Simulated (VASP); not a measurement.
Here is a VASP 6.6.1 calculation.

File INCAR:

```
SYSTEM = PtSe2
PREC = Accurate
ENCUT = 500
EDIFF = 1E-6
ISMEAR = -1
SIGMA = 0.02
LREAL = .FALSE.
LASPH = .TRUE.
NELM = 120
ALGO = Normal
ISIF = 2
LWAVE = .FALSE.
LCHARG = .FALSE.
GGA = PE
ISYM = 0
NBANDS = 18
GGA_COMPAT = .FALSE.
```

Contents of KPOINTS:

```
Automatic mesh
0
Gamma
  6 6 4
  0.5 0.5 0.5
```

Contents of POSCAR:

```
PtSe2
1.0
    3.7286503858      0.0000000000      0.0000000000
   -1.8643251929      3.2291059560      0.0000000000
    0.0000000000      0.0000000000      5.2771564047
Pt Se
1 2
Direct
    0.0000000000      0.0000000000      0.0000000000
    0.3333333333      0.6666666667      0.2462189036
    0.6666666667      0.3333333333      0.7537810964
```

Potentials or basis: VASP PAW PBE potentials, release 64 (Pt, Se).

The run is started by

```console
$ cat potpaw_PBE.64/Pt/POTCAR potpaw_PBE.64/Se/POTCAR > POTCAR
$ mpirun -np 1 vasp_std > vasp.out
```

**Question.** Predict the pressure.

**Answer.** 3.7 GPa.

**Question.** What does it give for the largest force?

**Answer.** 0.165 eV/Å.

**Question.** What does it give for the band gap on the k mesh?

**Answer.** 0.12 eV (least direct gap 0.88 eV).

Forces in eV/Å, atoms in the order of the input:
```
Pt   0.000  0.000  0.000
Se   0.000  0.000  0.165
Se   0.000  0.000 -0.165
```

Caveat: the cell stands under pressure; spin-orbit coupling is left out, which moves the levels of the heavy elements; a shifted mesh leaves out Γ, where band edges can lie. A k mesh can miss the band edges.

The PBE single point behind this (3 atoms in its input) took 1.7 min (wall time) on one MPI rank of Intel Xeon (Emerald Rapids). The host was shared with other jobs.
